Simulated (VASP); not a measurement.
Input of a VASP 6.6.1 run:

File INCAR:

```
SYSTEM = LiF
PREC = Accurate
ENCUT = 750
EDIFF = 1E-6
ISMEAR = 0
SIGMA = 0.02
LREAL = .FALSE.
LASPH = .TRUE.
NELM = 120
ALGO = Normal
ISIF = 2
LWAVE = .FALSE.
LCHARG = .TRUE.
GGA = PS
LELF = .TRUE.
LVHAR = .TRUE.
NBANDS = 12
GGA_COMPAT = .FALSE.
```

KPOINTS

```
regular mesh
0
G
  10 10 10
  0 0 0
```

The input POSCAR:

```
LiF
1.0
    0.0000000000      2.0039158505      2.0039158505
    2.0039158505      0.0000000000      2.0039158505
    2.0039158505      2.0039158505      0.0000000000
Li F
1 1
Direct
    0.0000000000      0.0000000000      0.0000000000
    0.5000000000      0.5000000000      0.5000000000
```

Potentials or basis: VASP PAW PBE potentials, release 64 (Li_sv, F).

Launch:

```bash
$ cat potpaw_PBE.64/Li_sv/POTCAR potpaw_PBE.64/F/POTCAR > POTCAR
$ mpirun -np 1 vasp_std > vasp.out
```

Predict the pressure.

-0.4 GPa.

Predict the band gap on the k mesh.

9.04 eV, direct.

Caveat: the PAW data sets were made with another functional, which shifts forces and pressure a little. PBEsol gaps usually lie below the measured ones, often by a third to a half.

Run time: the PBEsol single point behind this (2 atoms in its input) needed 15 s of wall time on one MPI rank of Intel Xeon Platinum 8259CL (Skylake/Cascade Lake). The host was shared, so the time is rough.
